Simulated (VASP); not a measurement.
# Fe (I4_1/amd) in VASP: electric field gradients with PBE

Aim: the electric field gradients of Fe with PBE.

All numbers are computed with VASP 6.6.1; they aren't measurements. Logs are shortened: lines on timing, memory, paths and dates and some standing lists are left out, and cuts for length are marked.

## Step 1: The cell of the first run

It takes space group I4_1/amd (No. 141, tetragonal). Conventional cell: a = 3.411 Å, b = 3.411 Å, c = 4.872 Å, α = 90.00°, β = 90.00°, γ = 90.00°. Within 2.8 Å of Fe (site symmetry -4m2) lie 4 Fe at 2.10 Å.

This isn't the form of Fe at room conditions, which is bcc.

## Step 2: Electric field gradients, PBE, collinear spin, ferromagnetic start (x and y stretched by -1 %, z held)

Input file INCAR:

```
SYSTEM = Fe
ALGO     = Normal         ! electronic algorithm
EDIFF    = 1E-8           ! SCF threshold, eV
ENCUT    = 520            ! plane-wave cutoff, eV
GGA      = PE             ! functional
ISIF     = 2              ! what is computed and relaxed
ISMEAR   = -1             ! smearing method
ISPIN    = 2              ! spin polarisation
LASPH    = .TRUE.         ! aspherical terms in the spheres
LCHARG   = .FALSE.        ! write CHGCAR
LEFG     = .TRUE.       
LMAXMIX  = 4              ! l up to which the mixer works
LORBIT   = 11             ! projections on sites
LREAL    = .FALSE.        ! projectors in reciprocal space
LWAVE    = .FALSE.        ! write WAVECAR
MAGMOM   = 3 3            ! initial moments
NBANDS   = 19             ! bands
NELM     = 150            ! most SCF steps
PREC     = Accurate       ! precision mode
SIGMA    = 0.03           ! smearing width, eV
```

Input file KPOINTS:

```
k-points
0
G
  13 13 13
  0 0 0
```

Input file POSCAR:

```
Fe
1.0
    0.0000000000      2.4117886078      2.4361501089
    2.4117886078      0.0000000000      2.4361501089
    2.4117886078      2.4117886078      0.0000000000
Fe
2
Direct
    0.0000000000      0.0000000000      0.0000000000
    0.2500000000      0.2500000000      0.2500000000
```

Potentials or basis: VASP PAW PBE potentials, release 64 (Fe).

Launch:

```sh
$ cat potpaw_PBE.64/Fe/POTCAR > POTCAR
$ mpirun -np 1 vasp_std > vasp.out
```

OUTCAR:

```text
SYSTEM = Fe
   EDIFF = 1E-8
   ENCUT = 520
   GGA = PE
   ISIF = 2
   ISMEAR = -1
   ISPIN = 2
   LASPH = .TRUE.
   LORBIT = 11
   LREAL = .FALSE.
   NELM = 150
   PREC = Accurate

 ion  position               nearest neighbor table
   1  0.000  0.000  0.000-   2 2.10   2 2.10   2 2.10   2 2.10
   2  0.250  0.250  0.250-   1 2.10   1 2.10   1 2.10   1 2.10

  LATTYP: Found a body centered tetragonal cell.
 ALAT       =     3.4107841587
 C/A-ratio  =     1.4284985479

  Lattice vectors:

 A1 = (  -2.4117886078,   0.0000000000,   2.4361501089)
 A2 = (   2.4117886078,   0.0000000000,   2.4361501089)
 A3 = (   0.0000000000,   2.4117886078,  -2.4361501089)

Analysis of symmetry for initial positions (statically):
=====================================================================
 Subroutine PRICEL returns:
 Original cell was already a primitive cell.

 Routine SETGRP: Setting up the symmetry group for a
 body centered tetragonal supercell.

 Subroutine GETGRP returns: Found 16 space group operations
 (whereof  8 operations were pure point group operations)
 out of a pool of 16 trial point group operations.

The static configuration has the point symmetry D_2d.
 The point group associated with its full space group is D_4h.

Analysis of symmetry for dynamics (positions and initial velocities):
=====================================================================
 Subroutine PRICEL returns:
 Original cell was already a primitive cell.

 Routine SETGRP: Setting up the symmetry group for a
 body centered tetragonal supercell.

 Subroutine GETGRP returns: Found 16 space group operations
 (whereof  8 operations were pure point group operations)
 out of a pool of 16 trial point group operations.

The dynamic configuration has the point symmetry D_2d.
 The point group associated with its full space group is D_4h.

Analysis of structural, dynamic, and magnetic symmetry:
=====================================================================
 Subroutine PRICEL returns:
 Original cell was already a primitive cell.

 Routine SETGRP: Setting up the symmetry group for a
 body centered tetragonal supercell.

 Subroutine GETGRP returns: Found 16 space group operations
 (whereof  8 operations were pure point group operations)
 out of a pool of 16 trial point group operations.

The overall configuration has the point symmetry D_2d.
 The point group associated with its full space group is D_4h.

 Subroutine INISYM returns: Found 16 space group operations
 (whereof  8 operations are pure point group operations),
 and found     1 'primitive' translations

----------------------------------------------------------------------------------------

                                     Primitive cell

  volume of cell :      28.3408

  direct lattice vectors                    reciprocal lattice vectors
     0.000000000  2.411788608  2.436150109    -0.207315019  0.207315019  0.205241868
     2.411788608  0.000000000  2.436150109     0.207315019 -0.207315019  0.205241868
     2.411788608  2.411788608  0.000000000     0.207315019  0.207315019 -0.205241868

  length of vectors
     3.428053623  3.428053623  3.410784159     0.357887215  0.357887215  0.357887215

  position of ions in fractional coordinates (direct lattice)
     0.000000000  0.000000000  0.000000000
     0.250000000  0.250000000  0.250000000

  ion indices of the primitive-cell ions
   primitive index   ion index
                 1           1
                 2           2

----------------------------------------------------------------------------------------

 KPOINTS: k-points

Automatic generation of k-mesh.
 Grid dimensions read from file:
 generate k-points for:   13   13   13

 Generating k-lattice:

[... 62 lines left out ...]
   LREAL  =      F    real-space projection
   EDIFFG = 0.1E-06   stopping-criterion for IOM
   NSW    =      0    number of steps for IOM
   IBRION =     -1    ionic relax: 0-MD 1-quasi-New 2-CG
   NFREE  =      0    steps in history (QN), initial steepest desc. (CG)
   ISIF   =      2    stress and relaxation
   ISYM   =      2    0-nonsym 1-usesym 2-fastsym
   POTIM  = 0.5000    time-step for ionic-motion
   TEBEG  =    0.0;   TEEND  =   0.0 temperature during run
   PSTRESS=    0.0 pullay stress
   NELECT =      16.0000    total number of electrons
   NUPDOWN=      -1.0000    fix difference up-down
   EMIN   =  10.00;   EMAX   =-10.00  energy-range for DOS
   EFERMI =   0.00;   METHOD = LEGACY
   ISMEAR =    -1;   SIGMA  =   0.03  broadening in eV -4-tet -1-fermi 0-gaus
   EFERMI_NEDOS =   21; number of points for ismear=-14 and -15
   IALGO  =     38    algorithm
   IMIX   =      4    mixing-type and parameters
     AMIX     =   0.40;   BMIX     =  1.00
     AMIX_MAG =   1.60;   BMIX_MAG =  1.00
  volume/ion in A,a.u.               =      14.17        95.63
  Fermi-wavevector in a.u.,A,eV,Ry     =   1.353040  2.556875 24.908422  1.830717
  Thomas-Fermi vector in A             =   2.480329
   LORBIT       =     11    0 simple, 1 ext, 2 COOP (PROOUT), +10 PAW based schemes
   GGA     = PE    functional components
   LHFCALC =     F    Hartree Fock is set to
   AEXX    =    0.0000 exact exchange contribution
   IVDW    =     0    specifies the selected vdW correction
   LEPSILON=     F    determine dielectric tensor
   LRPA    =     F    only Hartree local field effects (RPA)
 spin polarized calculation
  energy-cutoff  :      520.00
  volume of cell :       28.34
 maximum number of plane-waves:       777
 NGX is ok and might be reduce to    28
   NGX = 13   NGY = 13   NGZ = 13

 number of electron      16.0000010 magnetization       0.0000396

 number of electron      16.0000010 magnetization      -0.0000246

 Free energy of the ion-electron system (eV)
  ---------------------------------------------------
  ext. energy  EPLUGINS =         0.00000000
  ---------------------------------------------------
  free energy    TOTEN  =       -13.99597517 eV

  energy without entropy =      -13.98915020  energy(sigma->0) =      -13.99256268

 E-fermi :   3.7633     XC(G=0): -11.6218

 val. band max:        3.7591252805   @ k =   0.2308   0.0000   0.2308
 cond. band min:       3.7638097189   @ k =  -0.1538   0.0000   0.1538
 fundamental gap:      0.0046844385
 Fermi energy:         3.7633025763

 spin component 1

 k-point     1 :       0.0000    0.0000    0.0000
  band No.  band energies     occupation
      1      -2.9753      1.00000
      2       0.9238      1.00000
      3       0.9908      1.00000
      4       1.2734      1.00000
      5       1.2734      1.00000
      6       1.2932      1.00000
[... 517 lines left out ...]
     18      22.4235      0.00000
     19      24.1476      0.00000

 [... further k-points ...]

 spin component 2

 k-point     1 :       0.0000    0.0000    0.0000
  band No.  band energies     occupation
      1      -2.9753      1.00000
      2       0.9238      1.00000
      3       0.9908      1.00000
      4       1.2734      1.00000
      5       1.2734      1.00000
      6       1.2932      1.00000
[... 517 lines left out ...]
     18      22.4235      0.00000
     19      24.1476      0.00000

 [... further k-points ...]

------------------------ aborting loop because EDIFF is reached ----------------------------------------

  FORCE on cell =-STRESS in cart. coord.  units (eV):
  Direction    XX          YY          ZZ          XY          YZ          ZX
  --------------------------------------------------------------------------------------
  -------------------------------------------------------------------------------------
  Total        0.2884957      0.2884957      0.2905615      0.0000000     -0.0000000      0.0000000
  in kB       16.3093795     16.3093795     16.4261633      0.0000000     -0.0000000      0.0000000
  external PRESSURE =      16.3483074 kB  Pullay stress =       0.0000000 kB

 VOLUME and BASIS-vectors are now :
 -----------------------------------------------------------------------------
  energy-cutoff  :      520.00
  volume of cell :       28.34
      direct lattice vectors                 reciprocal lattice vectors
     0.000000000  2.411788608  2.436150109    -0.207315019  0.207315019  0.205241868
     2.411788608  0.000000000  2.436150109     0.207315019 -0.207315019  0.205241868
     2.411788608  2.411788608  0.000000000     0.207315019  0.207315019 -0.205241868

 POSITION                                       TOTAL-FORCE (eV/Angst)
 -----------------------------------------------------------------------------------
      0.00000      0.00000      0.00000        -0.000000     -0.000000      0.000000
      1.20589      1.20589      1.21808         0.000000      0.000000      0.000000
 -----------------------------------------------------------------------------------
    total drift:                                0.000000      0.000000      0.000000

  FREE ENERGIE OF THE ION-ELECTRON SYSTEM (eV)
  ---------------------------------------------------
  free  energy   TOTEN  =       -13.9959751677 eV

  energy  without entropy=      -13.9891501963  energy(sigma->0) =      -13.99256268

 Electric field gradients (V/A^2)
---------------------------------------------------------------------
 ion       V_xx      V_yy      V_zz      V_xy      V_xz      V_yz
---------------------------------------------------------------------
   1       0.290     0.290    -0.580     0.002     0.001     0.001
   2       0.290     0.290    -0.580     0.002     0.001     0.001
---------------------------------------------------------------------

 Electric field gradients after diagonalization (V/A^2)
 (convention: |V_zz| > |V_xx| > |V_yy|)
----------------------------------------------------------------------
 ion       V_xx      V_yy      V_zz     asymmetry (V_yy - V_xx)/ V_zz
----------------------------------------------------------------------
   1       0.292     0.289    -0.580       0.006
   2       0.292     0.289    -0.580       0.006
----------------------------------------------------------------------

           NMR quadrupolar parameters

 Cq : quadrupolar parameter    Cq=e*Q*V_zz/h
 eta: asymmetry parameters     (V_yy - V_xx)/ V_zz
 Q  : nuclear electric quadrupole moment in mb (millibarn)
----------------------------------------------------------------------
 ion       Cq(MHz)       eta       Q (mb)
----------------------------------------------------------------------
   1      -0.001       0.006       1.000
   2      -0.001       0.006       1.000
----------------------------------------------------------------------

 total charge

# of ion       s       p       d       tot
------------------------------------------
    1        0.592   0.449   6.481   7.521
    2        0.592   0.449   6.481   7.521
--------------------------------------------------
tot          1.183   0.898  12.961  15.042

 magnetization (x)

# of ion       s       p       d       tot
------------------------------------------
    1        0.000  -0.000  -0.000  -0.000
    2        0.000  -0.000  -0.000  -0.000
--------------------------------------------------
tot          0.000  -0.000  -0.000  -0.000
```

Wall time 1.9 min (1 thread of Intel Xeon 6975P-C (Granite Rapids), shared host); peak memory 0.28 GiB.

What came out:

```yaml
Free_energy: -13.9960 eV
Pressure: 1.6 GPa
Band_gap_on_the_k_mesh: zero (filled and empty bands overlap)
Net_moment: 0.00 μB per cell
Largest_electric_field_gradient_by_atom: Fe -0.6 V/Å²
Valence_electrons_inside_the_program's_atomic_spheres: Fe 7.52
```

Electric field gradients, principal values (V/Å²):
| atom | least | middle | greatest (by size) |
| --- | --- | --- | --- |
| 1 Fe | 0.289 | 0.292 | -0.580 |
| 2 Fe | 0.289 | 0.292 | -0.580 |

Caveat: the cell differs from its parent crystal (x and y stretched by -1 %, z held); without QUAD_EFG the Cq values of the log hold for a quadrupole moment of 1 mb, not for the nuclei.
